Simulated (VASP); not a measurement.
# HfC (Fm-3m) in VASP: single point with PBE

Aim: the single point of HfC with PBE.

Everything below comes from runs of VASP 6.6.1. Logs are shortened: lines on timing, memory, paths and dates and some standing lists are left out, and cuts for length are marked.

### 1 The cell of the first run

It takes space group Fm-3m (No. 225, cubic). The conventional cell has a = 4.651 Å, b = 4.651 Å, c = 4.651 Å, α = 90.00°, β = 90.00°, γ = 90.00°. Within 3.1 Å of Hf (site symmetry m-3m) lie 6 C at 2.33 Å. C (site symmetry m-3m) has 6 Hf at 2.33 Å within 3.1 Å.

### 2 Single point, PBE

Input file INCAR:

```
SYSTEM = HfC
  PREC = Accurate
  ENCUT = 600
  EDIFF = 1E-6
  ISMEAR = 0
  SIGMA = 0.1
  LREAL = .FALSE.
  LASPH = .TRUE.
  NELM = 120
  ALGO = Normal
  ISIF = 2
  LWAVE = .FALSE.
  LCHARG = .FALSE.
  GGA = PE
  NBANDS = 14
  GGA_COMPAT = .FALSE.
```

Input file KPOINTS:

```
Automatic mesh
0
G
  16 16 16
  0 0 0
```

Input file POSCAR:

```
HfC
1.0
    0.0000000000      2.3256492420      2.3256492420
    2.3256492420      0.0000000000      2.3256492420
    2.3256492420      2.3256492420      0.0000000000
Hf C
1 1
Direct
    0.0000000000      0.0000000000      0.0000000000
    0.5000000000      0.5000000000      0.5000000000
```

Potentials or basis: VASP PAW PBE potentials, release 64 (Hf_pv, C).

The run is started by

```bash
$ cat potpaw_PBE.64/Hf_pv/POTCAR potpaw_PBE.64/C/POTCAR > POTCAR
$ mpirun -np 1 vasp_std > vasp.out
```

OUTCAR:

```text
SYSTEM = HfC
   PREC = Accurate
   ENCUT = 600
   EDIFF = 1E-6
   ISMEAR = 0
   LREAL = .FALSE.
   LASPH = .TRUE.
   NELM = 120
   ISIF = 2
   GGA = PE

 ion  position               nearest neighbor table
   1  0.000  0.000  0.000-   2 2.33   2 2.33   2 2.33   2 2.33   2 2.33   2 2.33
   2  0.500  0.500  0.500-   1 2.33   1 2.33   1 2.33   1 2.33   1 2.33   1 2.33

  LATTYP: Found a face centered cubic cell.
 ALAT       =     4.6512984840

  Lattice vectors:

 A1 = (   0.0000000000,   2.3256492420,   2.3256492420)
 A2 = (   2.3256492420,   0.0000000000,   2.3256492420)
 A3 = (   2.3256492420,   2.3256492420,   0.0000000000)

Analysis of symmetry for initial positions (statically):
=====================================================================
 Subroutine PRICEL returns:
 Original cell was already a primitive cell.

 Routine SETGRP: Setting up the symmetry group for a
 face centered cubic supercell.

 Subroutine GETGRP returns: Found 48 space group operations
 (whereof 48 operations were pure point group operations)
 out of a pool of 48 trial point group operations.

The static configuration has the point symmetry O_h .

Analysis of symmetry for dynamics (positions and initial velocities):
=====================================================================
 Subroutine PRICEL returns:
 Original cell was already a primitive cell.

 Routine SETGRP: Setting up the symmetry group for a
 face centered cubic supercell.

 Subroutine GETGRP returns: Found 48 space group operations
 (whereof 48 operations were pure point group operations)
 out of a pool of 48 trial point group operations.

The dynamic configuration has the point symmetry O_h .

 Subroutine INISYM returns: Found 48 space group operations
 (whereof 48 operations are pure point group operations),
 and found     1 'primitive' translations

----------------------------------------------------------------------------------------

                                     Primitive cell

  volume of cell :      25.1572

  direct lattice vectors                    reciprocal lattice vectors
     0.000000000  2.325649242  2.325649242    -0.214993728  0.214993728  0.214993728
     2.325649242  0.000000000  2.325649242     0.214993728 -0.214993728  0.214993728
     2.325649242  2.325649242  0.000000000     0.214993728  0.214993728 -0.214993728

  length of vectors
     3.288964699  3.288964699  3.288964699     0.372380060  0.372380060  0.372380060

  position of ions in fractional coordinates (direct lattice)
     0.000000000  0.000000000  0.000000000
     0.500000000  0.500000000  0.500000000

  ion indices of the primitive-cell ions
   primitive index   ion index
                 1           1
                 2           2

----------------------------------------------------------------------------------------

 KPOINTS: Automatic mesh

Automatic generation of k-mesh.
 Grid dimensions read from file:
 generate k-points for:   16   16   16

 Generating k-lattice:

  Cartesian coordinates                     Fractional coordinates (reciprocal lattice)
    -0.013437108  0.013437108  0.013437108     0.062500000  0.000000000  0.000000000
     0.013437108 -0.013437108  0.013437108     0.000000000  0.062500000  0.000000000
     0.013437108  0.013437108 -0.013437108     0.000000000  0.000000000  0.062500000

  Length of vectors
     0.023273754  0.023273754  0.023273754

  Shift w.r.t. Gamma in fractional coordinates (k-lattice)
     0.000000000  0.000000000  0.000000000

 Subroutine IBZKPT returns following result:
 ===========================================

 Found    145 irreducible k-points:

 Following reciprocal coordinates:
            Coordinates               Weight
  0.000000  0.000000  0.000000      1.000000
  0.062500  0.000000  0.000000      8.000000
  0.125000  0.000000  0.000000      8.000000
  0.187500  0.000000  0.000000      8.000000
  0.250000  0.000000  0.000000      8.000000
  0.312500  0.000000  0.000000      8.000000
[... 16 lines left out ...]
 -0.125000  0.062500  0.000000     24.000000
 -0.062500  0.062500  0.000000     12.000000
 [... further k-points ...]
   k-points           NKPTS =    145   k-points in BZ     NKDIM =    145   number of bands    NBANDS=     14
   number of dos      NEDOS =    301   number of ions     NIONS =      2
   total plane-waves  NPLWV =  21952
   dimension x,y,z NGX =    28 NGY =   28 NGZ =   28
   dimension x,y,z NGXF=    56 NGYF=   56 NGZF=   56
   ions per type =               1   1
   NGX,Y,Z   is equivalent  to a cutoff of  14.15, 14.15, 14.15 a.u.
   NGXF,Y,Z  is equivalent  to a cutoff of  28.31, 28.31, 28.31 a.u.
 SYSTEM =  HfC
   PREC   = accura    normal or accurate (medium, high low for compatibility)
   ISTART =      0    job   : 0-new  1-cont  2-samecut
   ICHARG =      2    charge: 1-file 2-atom 10-const
   ISPIN  =      1    spin polarized calculation?
   LNONCOLLINEAR =      F non collinear calculations
   LSORBIT =      F    spin-orbit coupling
   LASPH  =      T    aspherical Exc in radial PAW
   ENCUT  =  600.0 eV  44.10 Ry    6.64 a.u.   6.57  6.57  6.57*2*pi/ulx,y,z
   NELM   =    120;   NELMIN=  2; NELMDL= -5     # of ELM steps
   EDIFF  = 0.1E-05   stopping-criterion for ELM
   LREAL  =      F    real-space projection
   EDIFFG = 0.1E-04   stopping-criterion for IOM
   NSW    =      0    number of steps for IOM
   IBRION =     -1    ionic relax: 0-MD 1-quasi-New 2-CG
   NFREE  =      0    steps in history (QN), initial steepest desc. (CG)
   ISIF   =      2    stress and relaxation
   ISYM   =      2    0-nonsym 1-usesym 2-fastsym
   POTIM  = 0.5000    time-step for ionic-motion
   TEBEG  =    0.0;   TEEND  =   0.0 temperature during run
   PSTRESS=    0.0 pullay stress
   NELECT =      14.0000    total number of electrons
   NUPDOWN=      -1.0000    fix difference up-down
   EMIN   =  10.00;   EMAX   =-10.00  energy-range for DOS
   EFERMI =   0.00;   METHOD = LEGACY
   ISMEAR =     0;   SIGMA  =   0.10  broadening in eV -4-tet -1-fermi 0-gaus
   EFERMI_NEDOS =   21; number of points for ismear=-14 and -15
   IALGO  =     38    algorithm
   IMIX   =      4    mixing-type and parameters
     AMIX     =   0.40;   BMIX     =  1.00
     AMIX_MAG =   1.60;   BMIX_MAG =  1.00
  volume/ion in A,a.u.               =      12.58        84.88
  Fermi-wavevector in a.u.,A,eV,Ry     =   1.346573  2.544654 24.670891  1.813259
  Thomas-Fermi vector in A             =   2.474394
   LORBIT       =      0    0 simple, 1 ext, 2 COOP (PROOUT), +10 PAW based schemes
   GGA     = PE    functional components
   LHFCALC =     F    Hartree Fock is set to
   AEXX    =    0.0000 exact exchange contribution
   IVDW    =     0    specifies the selected vdW correction
   LEPSILON=     F    determine dielectric tensor
   LRPA    =     F    only Hartree local field effects (RPA)
 non-spin polarized calculation
 Gauss-broadening in eV      SIGMA  =   0.10
  energy-cutoff  :      600.00
  volume of cell :       25.16
 maximum number of plane-waves:       872
   NGX = 13   NGY = 13   NGZ = 13

 number of electron      14.0000000 magnetization

 Free energy of the ion-electron system (eV)
  ---------------------------------------------------
  ext. energy  EPLUGINS =         0.00000000
  ---------------------------------------------------
  free energy    TOTEN  =       -21.04701454 eV

  energy without entropy =      -21.04489002  energy(sigma->0) =      -21.04595228

 E-fermi :   5.9254     XC(G=0): -12.2810

 val. band max:        5.9032055341   @ k =   0.4375   0.3750   0.0000
 cond. band min:       5.9284611033   @ k =   0.1250   0.1250   0.0000
 fundamental gap:      0.0252555692
 Fermi energy:         5.9254233171

 k-point     1 :       0.0000    0.0000    0.0000
  band No.  band energies     occupation
      1     -23.6298      2.00000
      2     -23.6298      2.00000
      3     -23.6298      2.00000
      4      -6.3584      2.00000
      5       6.9463      0.00000
      6       6.9463      0.00000
      7       6.9463      0.00000
      8       7.3376      0.00000
      9       7.3376      0.00000
     10       7.3376      0.00000
     11       9.3345      0.00000
     12       9.3345      0.00000
     13      12.7645      0.00000
     14      16.9450      0.00000

 k-point     2 :       0.0625    0.0000    0.0000
  band No.  band energies     occupation
      1     -23.6572      2.00000
      2     -23.6325      2.00000
      3     -23.6325      2.00000
      4      -6.2600      2.00000
      5       6.2022      0.00009
      6       6.4364      0.00000
      7       6.4364      0.00000
      8       7.5570      0.00000
      9       7.5570      0.00000
     10       7.8316      0.00000
     11       9.8289      0.00000
     12       9.8289      0.00000
     13      12.9919      0.00000
     14      17.2236      0.00000

 k-point     3 :       0.1250    0.0000    0.0000
  band No.  band energies     occupation
      1     -23.7344      2.00000
      2     -23.6399      2.00000
      3     -23.6399      2.00000
      4      -5.9728      2.00000
      5       5.1415      2.00000
      6       5.6374      1.99995
      7       5.6374      1.99995
      8       7.8943      0.00000
      9       7.8943      0.00000
     10       8.2515      0.00000
     11      10.8926      0.00000
     12      10.8926      0.00000
     13      13.5819      0.00000
     14      17.9969      0.00000
[... 324 lines left out ...]
 k-point    23 :      -0.1250    0.0625    0.0000
  band No.  band energies     occupation
      1     -23.7792      2.00000
      2     -23.6651      2.00000
      3     -23.6367      2.00000
      4      -5.7610      2.00000
      5       4.5734      2.00000
      6       5.1105      2.00000
      7       5.3660      2.00000
      8       7.7829      0.00000
      9       8.4304      0.00000
     10       8.7002      0.00000
     11      10.6681      0.00000
     12      12.0327      0.00000
     13      14.0481      0.00000
     14      18.5389      0.00000

 k-point    24 :      -0.0625    0.0625    0.0000
  band No.  band energies     occupation
      1     -23.6951      2.00000
      2     -23.6478      2.00000
      3     -23.6318      2.00000
      4      -6.0999      2.00000
      5       5.5591      2.00000
      6       5.8630      1.62296
      7       5.9808      0.43380
      8       7.4985      0.00000
      9       8.1489      0.00000
     10       8.1557      0.00000
     11       9.9222      0.00000
     12      10.8188      0.00000
     13      13.3663      0.00000
     14      17.6656      0.00000

 [... further k-points ...]

------------------------ aborting loop because EDIFF is reached ----------------------------------------

  FORCE on cell =-STRESS in cart. coord.  units (eV):
  Direction    XX          YY          ZZ          XY          YZ          ZX
  --------------------------------------------------------------------------------------
  -------------------------------------------------------------------------------------
  Total       -0.1138595     -0.1138595     -0.1138595      0.0000000      0.0000000      0.0000000
  in kB       -7.2513204     -7.2513204     -7.2513204      0.0000000      0.0000000      0.0000000
  external PRESSURE =      -7.2513204 kB  Pullay stress =       0.0000000 kB

 VOLUME and BASIS-vectors are now :
 -----------------------------------------------------------------------------
  energy-cutoff  :      600.00
  volume of cell :       25.16
      direct lattice vectors                 reciprocal lattice vectors
     0.000000000  2.325649242  2.325649242    -0.214993728  0.214993728  0.214993728
     2.325649242  0.000000000  2.325649242     0.214993728 -0.214993728  0.214993728
     2.325649242  2.325649242  0.000000000     0.214993728  0.214993728 -0.214993728

 POSITION                                       TOTAL-FORCE (eV/Angst)
 -----------------------------------------------------------------------------------
      0.00000      0.00000      0.00000        -0.000000     -0.000000     -0.000000
      2.32565      2.32565      2.32565         0.000000      0.000000      0.000000
 -----------------------------------------------------------------------------------
    total drift:                                0.000000      0.000000      0.000000

  FREE ENERGIE OF THE ION-ELECTRON SYSTEM (eV)
  ---------------------------------------------------
  free  energy   TOTEN  =       -21.0470145361 eV

  energy  without entropy=      -21.0448900175  energy(sigma->0) =      -21.04595228
```

It took 76 s on 1 thread of Intel Xeon (Emerald Rapids), shared host; peak memory 0.21 GiB.

Results:

```
Free energy            : -21.0470 eV
Pressure               : -0.7 GPa
Band gap on the k mesh : zero (bands 7 and 8 overlap by 1.42 eV)
```

Caveat: spin-orbit coupling is left out, which moves the levels of the heavy elements.

The gap in the log of VASP goes by the Fermi energy; the results here count the filled bands.